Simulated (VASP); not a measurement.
Input of a VASP 6.6.1 run:

Contents of INCAR:

```
SYSTEM = YbSm
PREC = Accurate
ENCUT = 600
EDIFF = 1E-6
ISMEAR = -1
SIGMA = 0.1
LREAL = .False.
LASPH = .True.
NELM = 200
ALGO = Normal
ISIF = 2
LWAVE = .False.
LCHARG = .False.
ISPIN = 2
MAGMOM = 5.7 0
LORBIT = 11
LMAXMIX = 6
GGA = PE
NBANDS = 31
GGA_COMPAT = .False.
```

KPOINTS

```
Automatic mesh
0
Gamma
  5 5 5
  0 0 0
```

The input POSCAR:

```
YbSm
1.0
    0.0000000000      3.0325504700      3.0325504700
    3.0325504700      0.0000000000      3.0325504700
    3.0325504700      3.0325504700      0.0000000000
Sm Yb
1 1
Direct
    0.5000000000      0.5000000000      0.5000000000
    0.0000000000      0.0000000000      0.0000000000
```

Potentials or basis: VASP PAW PBE potentials, release 64 (Sm, Yb).

Launch:

```sh
$ cat potpaw_PBE.64/Sm/POTCAR potpaw_PBE.64/Yb/POTCAR > POTCAR
$ mpirun -np 1 vasp_std > vasp.out
```

Problem. Estimate the pressure.

Solution. 9.2 GPa.

Problem. Estimate the site moments.

Solution. Sm +5.54; Yb +0.05 μB.

Caveat: the magnetic or orbital state may not be the lowest; the cell stands under pressure. The state reached can hang on the start; a lower one may exist.

Cost: the PBE single point behind this (2 atoms in its input) took 2 min of wall time on one MPI rank of Intel Xeon 8481C. The host was shared, so the time is rough.
